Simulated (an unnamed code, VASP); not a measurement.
**Na in VASP and in the unnamed code**

File INCAR:

```
SYSTEM = Na
PREC = Accurate
ENCUT = 520
EDIFF = 1E-7
ISMEAR = 0
SIGMA = 0.15
LREAL = .False.
LASPH = .True.
NELM = 80
ALGO = Fast
ISIF = 2
LWAVE = .False.
LCHARG = .False.
GGA = PS
NBANDS = 10
```

File KPOINTS:

```
regular mesh
0
Gamma
  18 18 18
  0 0 0
```

POSCAR

```
Na
1.0
   -3.1125299603      2.2232356860      2.2232356860
    2.2232356860     -3.1125299603      2.2232356860
    2.2232356860      2.2232356860     -3.1125299603
Na
1
Direct
    0.0000000000      0.0000000000      0.0000000000
```

Input for the unnamed code:

```yaml
crystal:
  lattice:
    - [-3.1125299603, 2.223235686, 2.223235686]
    - [2.223235686, -3.1125299603, 2.223235686]
    - [2.223235686, 2.223235686, -3.1125299603]
  atoms:
    - { symbol: Na, position: [0.0, 0.0, 0.0] }
basis:
  ecutwfc: 420
kpoints:
  mp_grid: { grid: [18, 18, 18] }
hamiltonian:
  xc: pbesol
scf:
  occupations: { method: gaussian, width: 0.15 }
output:
  forces: true
  stress: true
  eigenvalues: true
```

Alike in both runs: task single point; functional PBEsol; k mesh 18 × 18 × 18; occupations gaussian, width 0.15 eV; no spin polarisation.

|  | VASP | unnamed code |
| --- | --- | --- |
| version | VASP 6.6.1 | unnamed code |
| potentials or method | VASP PAW PBE potentials, release 64 (Na_pv) | scalar-relativistic, plane waves, PAW |
| plane-wave cutoff (eV) | 520 | 420 |
| valence electrons in the cell | 7 | 9 |

```csv
,VASP,unnamed code,unnamed code less VASP
gap on the k mesh at the Fermi level (eV),none,none,-
pressure (GPa),2.7,2.7,-0.05
"traceless stress, the component that is largest in VASP (GPa)",5.94,5.92,-0.016
```

VASP's potentials were made for PBE, not for PBEsol. A gap of «none» marks a metal or a gap that the smearing closes. With one functional, cell and mesh, what is left measures potentials, basis and numerics. VASP's potentials hold 7 valence electrons a cell and the unnamed code's 9, so a difference there can come from the potentials and not from the codes.

Run times:

|  | VASP | unnamed code |
| --- | --- | --- |
| wall time | not given | 8.7 s |
| run on | 1 core | 1 thread |
| processor | Intel Xeon 6975P-C (Granite Rapids) | Arm Neoverse V2 |
| launch command | `mpirun -np 1 vasp_std > vasp.out` | `dft run input.yaml --threads 1 --pin off --max-ram 2560MiB --backend cpu --events-out ev --progress --plain --runs-dir out` |

Each time is that of a single run on a host shared with other jobs, which can slow it. A time includes anything else that the run computed. The unnamed code was a development build. These times show the scale of the cost.
